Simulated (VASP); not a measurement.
**LiNbO3: single point with LDA**

LiNbO3:

```xyz
20
Lattice="-5.1241 0.0000 0.0000 -2.5620 -4.4376 0.0000 -2.5620 -1.4792 11.0369" Properties=species:S:1:pos:R:3 pbc="T T T"
Li   -4.9639   -2.8659    7.3424
Li   -7.5260   -4.3451    2.8240
Li   -2.4019   -1.3867    5.0832
Li   -4.9639   -2.8659    0.5648
Nb   -4.9639   -2.8659    3.9536
Nb   -2.4019   -1.3867    8.4721
Nb   -2.4019   -1.3867    1.6944
Nb   -7.5260   -4.3451    6.2128
O    -3.0402   -2.8659    0.5648
O    -5.6022   -1.3867    5.0832
O    -0.8017   -1.1999    0.5648
O    -5.9258   -4.1583    5.0832
O    -3.3638   -0.0944    0.5648
O    -3.3638   -3.0528    5.0832
O    -4.3257   -4.3451    2.8240
O    -6.8877   -2.8659    7.3424
O    -4.0021   -1.5736    2.8240
O    -9.1261   -4.5319    7.3424
O    -6.5641   -2.6791    2.8240
O    -6.5641   -5.6375    7.3424
```

This cell differs from its parent crystal: the distance across one plane changed.

```json
{
  "Program": "VASP 6.6.1",
  "Task": "single point",
  "Functional": "LDA",
  "Potentials or basis": "VASP PAW LDA potentials, release 64 (Li_sv, Nb_sv, O)",
  "Cutoff": "520 eV",
  "k mesh": "5 × 5 × 3",
  "Occupations": "gaussian, width 0.05 eV",
  "Spin": "no spin polarisation",
  "Dipole correction": "no",
  "Further INCAR settings": "LREAL = Auto; ALGO = Normal; EDIFF = 1e-07; NBANDS = 84; ISYM = 0"
}
```

```json
{"Largest force": "4.385 eV/Å", "Band gap on the k mesh": "zero (bands 68 and 69 overlap by 0.04 eV)"}
```

Forces in eV/Å, atoms in the order of the input:
```
Li  -0.002  0.000 -0.791
Li   0.000  0.000 -0.721
Li  -0.002 -0.001 -0.562
Li  -0.003 -0.002  0.227
Nb   0.000  0.000 -4.076
Nb   0.000  0.000 -2.288
Nb   0.000  0.000 -4.327
Nb  -0.001 -0.001 -4.385
O    0.049  0.642 -0.291
O   -0.066  1.068  1.571
O   -0.581 -0.279 -0.292
O   -0.887 -0.591  1.572
O    0.532 -0.364 -0.292
O    0.961 -0.472  1.573
O    0.046  1.218  1.592
O   -0.223  2.145  2.768
O   -1.073 -0.569  1.592
O   -1.749 -1.265  2.769
O    1.033 -0.645  1.592
O    1.967 -0.882  2.769
```

Levels at points of the mesh, in eV from the Fermi level:
```csv
k point,band 66,band 67,band 68,band 69,band 70,band 71
"(0.00, 0.00, 0.00)",-0.55,-0.05,-0.05,0.15,0.15,0.24
```

Wall time 70 min on 1 thread of Intel(R) Xeon(R) Platinum 8488C (Sapphire Rapids), with other jobs on the host, peak memory 0.6 GiB.

Caveat: the cell differs from its parent crystal (the distance across one plane changed); forces of over 1 eV/Å act on the atoms, so gaps and moduli don't describe the material at rest.
